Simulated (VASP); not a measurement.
Here is a VASP 6.6.1 calculation.

File INCAR:

```
SYSTEM = Ru
ALGO = Normal
DIPOL = 0.5 0.5 0.307
EDIFF = 1E-6
ENCUT = 400
GGA_COMPAT = .FALSE.
IDIPOL = 3
ISIF = 2
ISMEAR = 0
LASPH = .TRUE.
LCHARG = .FALSE.
LDIPOL = .TRUE.
LREAL = .FALSE.
LWAVE = .FALSE.
NBANDS = 36
NELM = 120
NELMDL = -8
PREC = Accurate
SIGMA = 0.1
```

File KPOINTS:

```
k-points
0
G
  12 12 1
  0 0 0
```

Contents of POSCAR:

```
Ru
1.0
    2.6740588489      0.0000000000      0.0000000000
   -1.3370294244      2.3158028943      0.0000000000
    0.0000000000      0.0000000000     23.2622039167
Ru
4
Direct
    0.6666666667      0.3333333333      0.1719527528
    0.3333333333      0.6666666667      0.2628031512
    0.6666666667      0.3333333333      0.3532811882
    0.3333333333      0.6666666667      0.4411535534
```

Potentials or basis: VASP PAW LDA potentials, release 64 (Ru_pv).

Run with:

```sh
$ cat potpaw_LDA.64/Ru_pv/POTCAR > POTCAR
$ mpirun -np 1 vasp_std > vasp.out
```

Problem. What does it give for the band gap on the k mesh?

Solution. Zero (bands 28 and 29 overlap by 2.57 eV).

Problem. Predict the largest force.

Solution. 0.690 eV/Å.

Forces in eV/Å, atoms in the order of the input:
```
Ru   0.000  0.000  0.631
Ru   0.000  0.000 -0.690
Ru   0.000  0.000 -0.021
Ru   0.000  0.000  0.081
```

Timing: the LDA single point behind this (4 atoms in its input) took 3.2 min on one MPI rank of Intel Xeon (Emerald Rapids). The host was shared, so the time is rough.
